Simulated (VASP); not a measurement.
# As2Se (P4/mmm) in VASP: a series of runs

Runs on As2Se. Level: PBE. Tasks: single point.

Program: VASP 6.6.1. These are calculated values, not measurements. Logs are shortened: lines on timing, memory, paths and dates and some standing lists are left out, and cuts for length are marked.

## (1) The cell of the first run

Symmetry: P4/mmm, No. 123, tetragonal system. The conventional cell has a = 5.360 Å, b = 5.360 Å, c = 2.667 Å, α = 90.00°, β = 90.00°, γ = 90.00°. Within 3.5 Å of As (site symmetry mmm) lie 2 As at 2.67 Å and 2 Se at 2.68 Å. Within 3.5 Å of Se (site symmetry 4/mmm) lie 2 Se at 2.67 Å and 4 As at 2.68 Å.

The cell was built from a structure type or drawn by symmetry, and may not be a known phase.

## (2) Single point, PBE

The input, INCAR:

```
PREC = Accurate ; ENCUT = 500
EDIFF = 1E-6 ; ISMEAR = 0
SIGMA = 0.2 ; LREAL = False
LASPH = True ; NELM = 120
ALGO = Normal ; ISIF = 2
LWAVE = False ; LCHARG = False
GGA = PE ; NBANDS = 15
GGA_COMPAT = False
```

The input, KPOINTS:

```
Automatic mesh
0
Gamma
  4 4 5
```

The input, POSCAR:

```
As2Se
1.0
    5.3599314657      0.0000000000      0.0000000000
    0.0000000000      5.3599314657      0.0000000000
    0.0000000000      0.0000000000      2.6673131794
As Se
2 1
Direct
    0.0000000000      0.5000000000      0.0000000000
    0.5000000000      0.0000000000      0.0000000000
    0.0000000000      0.0000000000      0.0000000000
```

Potentials or basis: VASP PAW PBE potentials, release 64 (As, Se).

Command:

```console
> cat potpaw_PBE.64/As/POTCAR potpaw_PBE.64/Se/POTCAR > POTCAR
> mpirun -np 1 vasp_std > vasp.out
```

OUTCAR:

```text
PREC = Accurate
   ENCUT = 500
   EDIFF = 1E-6
   ISMEAR = 0
   LREAL = False
   LASPH = True
   NELM = 120
   ISIF = 2
   GGA = PE

 ion  position               nearest neighbor table
   1  0.000  0.500  0.000-   3 2.68   3 2.68
   2  0.500  0.000  0.000-   3 2.68   3 2.68
   3  0.000  0.000  0.000-   1 2.68   2 2.68   1 2.68   2 2.68

  LATTYP: Found a simple tetragonal cell.
 ALAT       =     5.3599314657
 C/A-ratio  =     0.4976394188

  Lattice vectors:

 A1 = (   5.3599314657,   0.0000000000,   0.0000000000)
 A2 = (   0.0000000000,   5.3599314657,   0.0000000000)
 A3 = (   0.0000000000,   0.0000000000,   2.6673131794)

Analysis of symmetry for initial positions (statically):
=====================================================================
 Subroutine PRICEL returns:
 Original cell was already a primitive cell.

 Routine SETGRP: Setting up the symmetry group for a
 simple tetragonal supercell.

 Subroutine GETGRP returns: Found 16 space group operations
 (whereof 16 operations were pure point group operations)
 out of a pool of 16 trial point group operations.

The static configuration has the point symmetry D_4h.

Analysis of symmetry for dynamics (positions and initial velocities):
=====================================================================
 Subroutine PRICEL returns:
 Original cell was already a primitive cell.

 Routine SETGRP: Setting up the symmetry group for a
 simple tetragonal supercell.

 Subroutine GETGRP returns: Found 16 space group operations
 (whereof 16 operations were pure point group operations)
 out of a pool of 16 trial point group operations.

The dynamic configuration has the point symmetry D_4h.

 Subroutine INISYM returns: Found 16 space group operations
 (whereof 16 operations are pure point group operations),
 and found     1 'primitive' translations

----------------------------------------------------------------------------------------

                                     Primitive cell

  volume of cell :      76.6289

  direct lattice vectors                    reciprocal lattice vectors
     5.359931466  0.000000000  0.000000000     0.186569550  0.000000000  0.000000000
     0.000000000  5.359931466  0.000000000     0.000000000  0.186569550  0.000000000
     0.000000000  0.000000000  2.667313179     0.000000000  0.000000000  0.374909106

  length of vectors
     5.359931466  5.359931466  2.667313179     0.186569550  0.186569550  0.374909106

  position of ions in fractional coordinates (direct lattice)
     0.000000000  0.500000000  0.000000000
     0.500000000  0.000000000  0.000000000
     0.000000000  0.000000000  0.000000000

  ion indices of the primitive-cell ions
   primitive index   ion index
                 1           1
                 2           2
                 3           3

----------------------------------------------------------------------------------------

 KPOINTS: Automatic mesh

Automatic generation of k-mesh.
 Grid dimensions read from file:
 generate k-points for:    4    4    5

 Generating k-lattice:

  Cartesian coordinates                     Fractional coordinates (reciprocal lattice)
     0.046642387  0.000000000  0.000000000     0.250000000  0.000000000  0.000000000
     0.000000000  0.046642387  0.000000000     0.000000000  0.250000000  0.000000000
     0.000000000  0.000000000  0.074981821     0.000000000  0.000000000  0.200000000

  Length of vectors
     0.046642387  0.046642387  0.074981821

  Shift w.r.t. Gamma in fractional coordinates (k-lattice)
     0.000000000  0.000000000  0.000000000

 Subroutine IBZKPT returns following result:
 ===========================================

 Found     18 irreducible k-points:

 Following reciprocal coordinates:
            Coordinates               Weight
  0.000000  0.000000  0.000000      1.000000
  0.250000  0.000000  0.000000      4.000000
  0.500000  0.000000  0.000000      2.000000
  0.250000  0.250000  0.000000      4.000000
  0.500000  0.250000  0.000000      4.000000
  0.500000  0.500000  0.000000      1.000000
[... 10 lines left out ...]
  0.500000  0.250000  0.400000      8.000000
  0.500000  0.500000  0.400000      2.000000
   k-points           NKPTS =     18   k-points in BZ     NKDIM =     18   number of bands    NBANDS=     15
   number of dos      NEDOS =    301   number of ions     NIONS =      3
   total plane-waves  NPLWV =  32000
   dimension x,y,z NGX =    40 NGY =   40 NGZ =   20
   dimension x,y,z NGXF=    80 NGYF=   80 NGZF=   40
   ions per type =               2   1
   NGX,Y,Z   is equivalent  to a cutoff of  12.41, 12.41, 12.47 a.u.
   NGXF,Y,Z  is equivalent  to a cutoff of  24.81, 24.81, 24.93 a.u.
 SYSTEM =  unknown system
   PREC   = accura    normal or accurate (medium, high low for compatibility)
   ISTART =      0    job   : 0-new  1-cont  2-samecut
   ICHARG =      2    charge: 1-file 2-atom 10-const
   ISPIN  =      1    spin polarized calculation?
   LNONCOLLINEAR =      F non collinear calculations
   LSORBIT =      F    spin-orbit coupling
   LASPH  =      T    aspherical Exc in radial PAW
   ENCUT  =  500.0 eV  36.75 Ry    6.06 a.u.   9.77  9.77  4.86*2*pi/ulx,y,z
   NELM   =    120;   NELMIN=  2; NELMDL= -5     # of ELM steps
   EDIFF  = 0.1E-05   stopping-criterion for ELM
   LREAL  =      F    real-space projection
   EDIFFG = 0.1E-04   stopping-criterion for IOM
   NSW    =      0    number of steps for IOM
   IBRION =     -1    ionic relax: 0-MD 1-quasi-New 2-CG
   NFREE  =      0    steps in history (QN), initial steepest desc. (CG)
   ISIF   =      2    stress and relaxation
   ISYM   =      2    0-nonsym 1-usesym 2-fastsym
   POTIM  = 0.5000    time-step for ionic-motion
   TEBEG  =    0.0;   TEEND  =   0.0 temperature during run
   PSTRESS=    0.0 pullay stress
   NELECT =      16.0000    total number of electrons
   NUPDOWN=      -1.0000    fix difference up-down
   EMIN   =  10.00;   EMAX   =-10.00  energy-range for DOS
   EFERMI =   0.00;   METHOD = LEGACY
   ISMEAR =     0;   SIGMA  =   0.20  broadening in eV -4-tet -1-fermi 0-gaus
   EFERMI_NEDOS =   21; number of points for ismear=-14 and -15
   IALGO  =     38    algorithm
   IMIX   =      4    mixing-type and parameters
     AMIX     =   0.40;   BMIX     =  1.00
     AMIX_MAG =   1.60;   BMIX_MAG =  1.00
  volume/ion in A,a.u.               =      25.54       172.37
  Fermi-wavevector in a.u.,A,eV,Ry     =   0.971219  1.835338 12.833927  0.943267
  Thomas-Fermi vector in A             =   2.101419
   LORBIT       =      0    0 simple, 1 ext, 2 COOP (PROOUT), +10 PAW based schemes
   GGA     = PE    functional components
   LHFCALC =     F    Hartree Fock is set to
   AEXX    =    0.0000 exact exchange contribution
   IVDW    =     0    specifies the selected vdW correction
   LEPSILON=     F    determine dielectric tensor
   LRPA    =     F    only Hartree local field effects (RPA)
 non-spin polarized calculation
 Gauss-broadening in eV      SIGMA  =   0.20
  energy-cutoff  :      500.00
  volume of cell :       76.63
 maximum number of plane-waves:      1962
 NGX is ok and might be reduce to    40
   NGX = 19   NGY = 19   NGZ =  9

 number of electron      16.0000001 magnetization

 Free energy of the ion-electron system (eV)
  ---------------------------------------------------
  ext. energy  EPLUGINS =         0.00000000
  ---------------------------------------------------
  free energy    TOTEN  =       -11.68248284 eV

  energy without entropy =      -11.63780078  energy(sigma->0) =      -11.66014181

 E-fermi :   3.2373     XC(G=0):  -9.1136

 val. band max:        3.2057358936   @ k =   0.5000   0.5000   0.4000
 cond. band min:       3.2406795927   @ k =   0.5000   0.5000   0.2000
 fundamental gap:      0.0349436991
 Fermi energy:         3.2373039912

 k-point     1 :       0.0000    0.0000    0.0000
  band No.  band energies     occupation
      1     -12.1172      2.00000
      2      -8.1703      2.00000
      3      -7.3263      2.00000
      4      -3.1087      2.00000
      5      -3.1087      2.00000
      6       2.0544      2.00000
      7       2.0544      2.00000
      8       7.0481      0.00000
      9       7.2954      0.00000
     10       7.4330      0.00000
     11       7.7672      0.00000
     12       7.7672      0.00000
     13      10.5169      0.00000
     14      10.8705      0.00000
     15      12.7010      0.00000

 k-point     2 :       0.2500    0.0000    0.0000
  band No.  band energies     occupation
      1     -11.9878      2.00000
      2      -8.5077      2.00000
      3      -7.6177      2.00000
      4      -3.0303      2.00000
      5      -1.7369      2.00000
      6       1.6086      2.00000
      7       1.7904      2.00000
      8       5.2394      0.00000
      9       7.1394      0.00000
     10       7.7629      0.00000
     11       8.3363      0.00000
     12       8.6486      0.00000
     13      10.3710      0.00000
     14      10.7551      0.00000
     15      12.8595      0.00000

 k-point     3 :       0.5000    0.0000    0.0000
  band No.  band energies     occupation
      1     -11.8335      2.00000
      2      -8.9421      2.00000
      3      -7.7049      2.00000
      4      -2.9450      2.00000
      5       0.3814      2.00000
      6       1.2261      2.00000
      7       2.0077      2.00000
      8       2.0445      2.00000
      9       7.2416      0.00000
     10       7.7820      0.00000
     11      10.0576      0.00000
     12      10.1544      0.00000
     13      10.7146      0.00000
     14      10.7340      0.00000
     15      12.2531      0.00000
[... 235 lines left out ...]
 k-point    17 :       0.5000    0.2500    0.4000
  band No.  band energies     occupation
      1      -9.3087      2.00000
      2      -6.1690      2.00000
      3      -5.5962      2.00000
      4      -1.9551      2.00000
      5      -0.1662      2.00000
      6       0.2134      2.00000
      7       0.8357      2.00000
      8       2.5714      2.00000
      9       3.2756      0.78663
     10       4.3617      0.00000
     11       5.1605      0.00000
     12       7.4005      0.00000
     13       9.2436      0.00000
     14       9.2446      0.00000
     15      11.4166      0.00000

 k-point    18 :       0.5000    0.5000    0.4000
  band No.  band energies     occupation
      1      -9.1517      2.00000
      2      -6.1538      2.00000
      3      -6.1538      2.00000
      4      -1.6942      2.00000
      5      -0.1505      2.00000
      6      -0.1505      2.00000
      7       2.3043      2.00000
      8       3.2057      1.17664
      9       3.2057      1.17664
     10       4.0057      0.00000
     11       4.7640      0.00000
     12       5.5704      0.00000
     13       8.8402      0.00000
     14      11.6638      0.00000
     15      11.6639      0.00000

------------------------ aborting loop because EDIFF is reached ----------------------------------------

  FORCE on cell =-STRESS in cart. coord.  units (eV):
  Direction    XX          YY          ZZ          XY          YZ          ZX
  --------------------------------------------------------------------------------------
  -------------------------------------------------------------------------------------
  Total        0.1329273      0.1329273      0.1123823      0.0000000     -0.0000000     -0.0000000
  in kB        2.7792800      2.7792800      2.3497190      0.0000000     -0.0000000     -0.0000000
  external PRESSURE =       2.6360930 kB  Pullay stress =       0.0000000 kB

 VOLUME and BASIS-vectors are now :
 -----------------------------------------------------------------------------
  energy-cutoff  :      500.00
  volume of cell :       76.63
      direct lattice vectors                 reciprocal lattice vectors
     5.359931466  0.000000000  0.000000000     0.186569550  0.000000000  0.000000000
     0.000000000  5.359931466  0.000000000     0.000000000  0.186569550  0.000000000
     0.000000000  0.000000000  2.667313179     0.000000000  0.000000000  0.374909106

 POSITION                                       TOTAL-FORCE (eV/Angst)
 -----------------------------------------------------------------------------------
      0.00000      2.67997      0.00000         0.000000      0.000000      0.000000
      2.67997      0.00000      0.00000         0.000000      0.000000      0.000000
      0.00000      0.00000      0.00000         0.000000      0.000000      0.000000
 -----------------------------------------------------------------------------------
    total drift:                                0.000000      0.000000     -0.000000

  FREE ENERGIE OF THE ION-ELECTRON SYSTEM (eV)
  ---------------------------------------------------
  free  energy   TOTEN  =       -11.6824828391 eV

  energy  without entropy=      -11.6378007755  energy(sigma->0) =      -11.66014181
```

Wall time 29 s (1 thread of Intel Xeon 8259CL, shared host); peak memory 0.18 GiB.

What came out:

```
Free energy            : -11.6825 eV
Pressure               : 0.3 GPa
Band gap on the k mesh : zero (bands 8 and 9 overlap by 4.24 eV)
```

Levels at points of the mesh, in eV from the Fermi level:
```csv
k point,band 5,band 6,band 7,band 8,band 9,band 10,band 11,band 12
"(0.00, 0.00, 0.00)",-6.35,-1.18,-1.18,3.81,4.06,4.20,4.53,4.53
"(0.50, 0.00, 0.00)",-2.86,-2.01,-1.23,-1.19,4.00,4.54,6.82,6.92
"(0.50, 0.50, 0.00)",-2.23,-2.23,-1.41,-0.97,0.08,4.22,6.93,6.93
```

Caveat: the k points lie up to 0.47 Å⁻¹ apart, too coarse for converged energies and pressures of a metal.

## (3) Single point, PBE

This run uses another cell than the first one, of 22.55 Å³/atom.

The input, INCAR:

```
SYSTEM = As2Se
PREC = Accurate
ENCUT = 500
EDIFF = 1E-6
ISMEAR = 0
SIGMA = 0.2
LREAL = .False.
LASPH = .True.
NELM = 120
ALGO = Normal
ISIF = 2
LWAVE = .False.
LCHARG = .True.
GGA = PE
LELF = .True.
LVHAR = .True.
NBANDS = 15
GGA_COMPAT = .False.
```

The input, KPOINTS:

```
Automatic mesh
0
Gamma
  4 4 6
  0 0 0
```

The input, POSCAR:

```
As2Se
1.0
    3.8667396670      0.0000000000      0.0000000000
    0.0000000000      3.8667396670      0.0000000000
    0.0000000000      0.0000000000      4.5255689257
As Se
2 1
Direct
    0.0000000000      0.5000000000      0.5000000000
    0.5000000000      0.0000000000      0.5000000000
    0.0000000000      0.0000000000      0.0000000000
```

Potentials or basis: VASP PAW PBE potentials, release 64 (As, Se).

Command:

```console
> cat potpaw_PBE.64/As/POTCAR potpaw_PBE.64/Se/POTCAR > POTCAR
> mpirun -np 1 vasp_std > vasp.out
```

OUTCAR:

```text
SYSTEM = As2Se
   PREC = Accurate
   ENCUT = 500
   EDIFF = 1E-6
   ISMEAR = 0
   LREAL = .False.
   LASPH = .True.
   NELM = 120
   ISIF = 2
   GGA = PE

 ion  position               nearest neighbor table
   1  0.000  0.500  0.500-   2 2.73   2 2.73   2 2.73   2 2.73
   2  0.500  0.000  0.500-   1 2.73   1 2.73   1 2.73   1 2.73
   3  0.000  0.000  0.000-

  LATTYP: Found a simple tetragonal cell.
 ALAT       =     3.8667396670
 C/A-ratio  =     1.1703836605

[... 621 lines left out ...]

  FORCE on cell =-STRESS in cart. coord.  units (eV):
  Direction    XX          YY          ZZ          XY          YZ          ZX
  --------------------------------------------------------------------------------------
  -------------------------------------------------------------------------------------
  Total        0.1438246      0.1438246      0.2385272      0.0000000     -0.0000000      0.0000000
  in kB        3.4054993      3.4054993      5.6478804      0.0000000     -0.0000000      0.0000000
  external PRESSURE =       4.1529597 kB  Pullay stress =       0.0000000 kB

 VOLUME and BASIS-vectors are now :
 -----------------------------------------------------------------------------
  energy-cutoff  :      500.00
  volume of cell :       67.66
      direct lattice vectors                 reciprocal lattice vectors
     3.866739667  0.000000000  0.000000000     0.258615807  0.000000000  0.000000000
     0.000000000  3.866739667  0.000000000     0.000000000  0.258615807  0.000000000
     0.000000000  0.000000000  4.525568926     0.000000000  0.000000000  0.220966693

 POSITION                                       TOTAL-FORCE (eV/Angst)
 -----------------------------------------------------------------------------------
      0.00000      1.93337      2.26278         0.000000      0.000000      0.000000
      1.93337      0.00000      2.26278         0.000000      0.000000      0.000000
      0.00000      0.00000      0.00000         0.000000      0.000000      0.000000
 -----------------------------------------------------------------------------------
    total drift:                                0.000000      0.000000      0.000000

  FREE ENERGIE OF THE ION-ELECTRON SYSTEM (eV)
  ---------------------------------------------------
  free  energy   TOTEN  =       -11.7746811515 eV

  energy  without entropy=      -11.7202133604  energy(sigma->0) =      -11.74744726
```

OSZICAR:

```text
N       E                     dE             d eps       ncg     rms          rms(c)
DAV:   1     0.498951062848E+02    0.49895E+02   -0.62455E+03   720   0.871E+02
DAV:   2    -0.872202520199E+01   -0.58617E+02   -0.53928E+02   979   0.138E+02
DAV:   3    -0.117974921179E+02   -0.30755E+01   -0.30496E+01   881   0.316E+01
DAV:   4    -0.118175942701E+02   -0.20102E-01   -0.20096E-01   888   0.298E+00
DAV:   5    -0.118177283825E+02   -0.13411E-03   -0.13411E-03   930   0.238E-01    0.429E+00
DAV:   6    -0.117739363083E+02    0.43792E-01   -0.61581E-02   825   0.158E+00    0.258E+00
DAV:   7    -0.117730356486E+02    0.90066E-03   -0.22058E-02   846   0.898E-01    0.109E+00
DAV:   8    -0.117744062815E+02   -0.13706E-02   -0.41693E-03   811   0.412E-01    0.775E-02
DAV:   9    -0.117745571028E+02   -0.15082E-03   -0.28487E-04   881   0.102E-01    0.395E-02
DAV:  10    -0.117746664145E+02   -0.10931E-03   -0.11976E-04   790   0.659E-02    0.107E-02
DAV:  11    -0.117746786975E+02   -0.12283E-04   -0.12750E-05   874   0.211E-02    0.448E-03
DAV:  12    -0.117746807909E+02   -0.20934E-05   -0.27543E-06   803   0.929E-03    0.129E-03
DAV:  13    -0.117746811515E+02   -0.36068E-06   -0.33675E-07   661   0.336E-03
   1 F= -.11774681E+02 E0= -.11747447E+02  d E =-.544678E-01
```

It took 42 s on 1 thread of Intel Xeon 8259CL, shared host; peak memory 0.18 GiB.

Results:

| Property | Result |
| --- | --- |
| Free energy | -11.7747 eV |
| Pressure | 0.4 GPa |
| Band gap on the k mesh | zero (bands 8 and 9 overlap by 3.29 eV) |

Levels at points of the mesh, in eV from the Fermi level:
| k point | band 4 | band 5 | band 6 | band 7 | band 8 | band 9 | band 10 | band 11 | band 12 | band 13 |
| --- | --- | --- | --- | --- | --- | --- | --- | --- | --- | --- |
| (0.00, 0.00, 0.00) | -5.70 | -4.26 | -4.26 | 0.26 | 0.26 | 1.74 | 2.36 | 2.94 | 4.90 | 4.90 |
| (0.50, 0.00, 0.00) | -4.43 | -2.82 | -2.28 | -1.62 | -0.78 | -0.25 | 0.07 | 1.71 | 2.85 | 7.65 |
| (0.50, 0.50, 0.00) | -5.75 | -4.76 | -2.87 | -1.83 | -1.83 | -1.07 | -1.07 | 5.88 | 6.06 | 6.57 |
| (0.00, 0.00, 0.50) | -3.43 | -3.43 | -1.68 | -1.56 | -1.56 | -1.44 | 0.46 | 4.65 | 4.65 | 5.18 |
| (0.50, 0.00, 0.50) | -5.28 | -2.37 | -1.23 | -1.15 | -0.63 | -0.36 | 0.21 | 2.50 | 3.28 | 7.67 |
| (0.50, 0.50, 0.50) | -7.44 | -5.57 | -4.77 | -4.77 | 1.84 | 2.59 | 3.57 | 3.57 | 6.75 | 7.07 |

Caveat: the k points lie up to 0.41 Å⁻¹ apart, too coarse for converged energies and pressures of a metal.
